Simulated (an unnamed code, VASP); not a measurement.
**BP: VASP beside the unnamed code**

Contents of INCAR:

```
SYSTEM = BP
  ALGO = Normal
  DIPOL = 0.5 0.5 0.331
  EDIFF = 1E-6
  ENCUT = 420
  GGA = PE
  GGA_COMPAT = .FALSE.
  IDIPOL = 3
  ISIF = 2
  ISMEAR = 0
  IVDW = 12
  LASPH = .TRUE.
  LCHARG = .TRUE.
  LDIPOL = .TRUE.
  LELF = .TRUE.
  LREAL = .FALSE.
  LVACPOTAV = .TRUE.
  LVHAR = .TRUE.
  LWAVE = .FALSE.
  NBANDS = 11
  NELM = 120
  NELMDL = -8
  PREC = Accurate
  SIGMA = 0.04
```

The input KPOINTS:

```
k-points
0
G
  12 12 1
  0 0 0
```

File POSCAR:

```
BP
1.0
    3.2056404278      0.0000000000      0.0000000000
   -1.6028202139      2.7761660458      0.0000000000
    0.0000000000      0.0000000000     22.7800000000
B P
1 1
Direct
    0.3333333333      0.6666666667      0.3304188776
    0.6666666667      0.3333333333      0.3307335734
```

Input for the unnamed code:

```yaml
crystal:
  lattice:
    - [3.2056404278, 0.0, 0.0]
    - [-1.6028202139, 2.7761660458, 0.0]
    - [0.0, 0.0, 22.78]
  atoms:
    - { symbol: B, position: [0.3333333333, 0.6666666667, 0.3304188776] }
    - { symbol: P, position: [0.6666666667, 0.3333333333, 0.3307335734] }
basis:
  ecutwfc: 420
kpoints:
  mp_grid: { grid: [12, 12, 1] }
hamiltonian:
  xc: pbe
  dispersion: d3bj
  pseudopotentials: { kind: paw, paw: { folder: soft_1 } }
scf:
  occupations: { method: gaussian, width: 0.04 }
  n_extra_bands: 6
  max_iter: 160
output:
  forces: true
  eigenvalues: true
  write_density: true
  write_potential: true
  elf: true
  volumetric_format: npy
efield:
  axis: 3
  dipole_correction: true
```

Alike in both runs: task single point; functional PBE; dispersion D3(BJ); k mesh 12 × 12 × 1; occupations gaussian, width 0.04 eV; no spin polarisation.

|  | VASP | unnamed code |
| --- | --- | --- |
| version | VASP 6.6.1 | unnamed code |
| potentials or method | VASP PAW PBE potentials, release 64 (B, P), cutoff 420 eV | scalar-relativistic, plane waves, PAW |
| valence electrons in the cell | 8 | 8 |

The unnamed code gave:

```
gap on the k mesh at the Fermi level (eV) : 0.89
least direct gap on the mesh (eV)         : 0.89
rms of the force components (eV/Å)        : 0.011
```

Question: Which values does VASP return?

Answer: gap on the k mesh at the Fermi level (eV): 0.90; least direct gap on the mesh (eV): 0.90; rms of the force components (eV/Å): 0.011.

Atom by atom the forces differ by 0.000 eV/Å (rms over components).

Time and hardware:

- unnamed code: 2.8 s of wall time on 2 threads of an Arm Neoverse V2, started by `dft run input.yaml --threads 2 --pin off --max-ram 5120MiB --backend cpu --events-out ev --progress --plain --runs-dir out`.

Each time is that of a single run on a host shared with other jobs, which can slow it. A run may also have computed things that aren't shown. The unnamed code was a development build.
